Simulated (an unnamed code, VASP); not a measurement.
## Fe: VASP beside the unnamed code

Contents of INCAR:

```
PREC = Accurate
ENCUT = 520
EDIFF = 1E-7
ISMEAR = -1
SIGMA = 0.05
LREAL = F
LASPH = T
NELM = 150
ALGO = Normal
ISIF = 2
LWAVE = F
LCHARG = F
ISPIN = 2
MAGMOM = 1.988
LORBIT = 11
LMAXMIX = 4
GGA = CA
NBANDS = 14
```

The input KPOINTS:

```
regular mesh
0
Gamma
  26 26 26
```

The input POSCAR:

```
Fe
1.0
   -1.3172556348      1.3172556348      1.3172556348
    1.3172556348     -1.3172556348      1.3172556348
    1.3172556348      1.3172556348     -1.3172556348
Fe
1
Direct
    0.0000000000      0.0000000000      0.0000000000
```

Input for the unnamed code:

```yaml
crystal:
  lattice:
    - [-1.3172556348, 1.3172556348, 1.3172556348]
    - [1.3172556348, -1.3172556348, 1.3172556348]
    - [1.3172556348, 1.3172556348, -1.3172556348]
  atoms:
    - { symbol: Fe, position: [0.0, 0.0, 0.0], spin: 1.988 }
hamiltonian:
  xc: lda
  pseudopotentials:
    kind: paw
    paw:
      Fe: "pseudopotentials/Fe.paw"
basis:
  ecutwfc: 420
  fft_grid_basis: typed
kpoints:
  mp_grid: { grid: [26, 26, 26], shift: [0, 0, 0] }
magnetization:
  spin_polarized: true
scf:
  occupations: { method: fermi_dirac, width: 0.05 }
output:
  stress: true
```

Alike in both runs: task single point; functional LDA; k mesh 26 × 26 × 26; occupations fermi-dirac, width 0.05 eV; collinear spin.

```csv
,VASP,unnamed code
version,VASP 6.6.1,unnamed code
potentials or method,"VASP PAW LDA potentials, release 64 (Fe), cutoff 520 eV","plane waves (420 eV) with PAW, scalar-relativistic"
valence electrons in the cell,8,16
```

|  | VASP | unnamed code | unnamed code less VASP |
| --- | --- | --- | --- |
| net moment per atom (μB) | 1.67 | 1.74 | +0.069 |
| size of the moment on the site where the two differ most (μB) | 1.63 | 1.73 | +0.094 |

LDA's correlation is that of Perdew and Zunger in VASP and of Perdew and Wang (1992) in the unnamed code. Site moments also hang on the region over which each program counts them. VASP's potentials hold 8 valence electrons a cell and the unnamed code's 16, so a difference there can come from the potentials and not from the codes.
